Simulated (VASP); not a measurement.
Pd:

```
CELL_PARAMETERS angstrom
2.69796 0.00000 0.00000
-1.34898 2.33650 0.00000
0.00000 0.00000 2.53608
ATOMIC_POSITIONS crystal
Pd 0.00000 0.00000 0.00000
```

This isn't the form of Pd at room conditions, which is fcc.

```yaml
Program: VASP 6.6.1
Task: relaxation of cell and atoms
Functional: PBE
Potentials_or_basis: VASP PAW PBE potentials, release 64 (Pd)
Cutoff: 500 eV
k_mesh: 16 × 16 × 15
Occupations: fermi-dirac, width 0.08 eV
Spin: no spin polarisation
```

At the start: pressure 5.8 GPa; volume 15.99 Å³/atom.

Q: Where does the relaxation end?

A: Over 9 steps the energy falls by 28.8 meV/atom and the volume is 16.59 Å³/atom (+3.7 %); space group P6/mmm (No. 191, to 0.1 Å) before and after.

The path:
| step | energy change (eV) | largest force (eV/Å) | pressure (GPa) | volume (Å³) |
| --- | --- | --- | --- | --- |
| 1 | 0.0000 | 0.0000 | 5.81 | 15.99 |
| 2 | -0.0104 | 0.0000 | -5.09 | 17.34 |
| 3 | -0.0282 | 0.0000 | -0.99 | 16.70 |
| 4 | -0.0282 | 0.0000 | -0.89 | 16.68 |
| 5 | -0.0285 | 0.0000 | 0.82 | 16.50 |
| 6 | -0.0288 | 0.0000 | 0.09 | 16.57 |
| 7 | -0.0288 | 0.0000 | 0.06 | 16.58 |
| 8 | -0.0288 | 0.0000 | -0.04 | 16.59 |
| 9 | -0.0288 | 0.0000 | -0.01 | 16.59 |

Final structure:
```
Pd
1.0
     2.69410    0.00000    0.00000
    -1.34705    2.33316    0.00000
     0.00000    0.00000    2.63854
Pd
1
Direct
  0.00000 0.00000 0.00000
```

Cost: the PBE cell relaxation behind this took 3.8 min on one MPI rank of Intel Xeon 8259CL. Launch command: `mpirun -np 1 vasp_std > vasp.out`. The host was shared, so the time is rough.
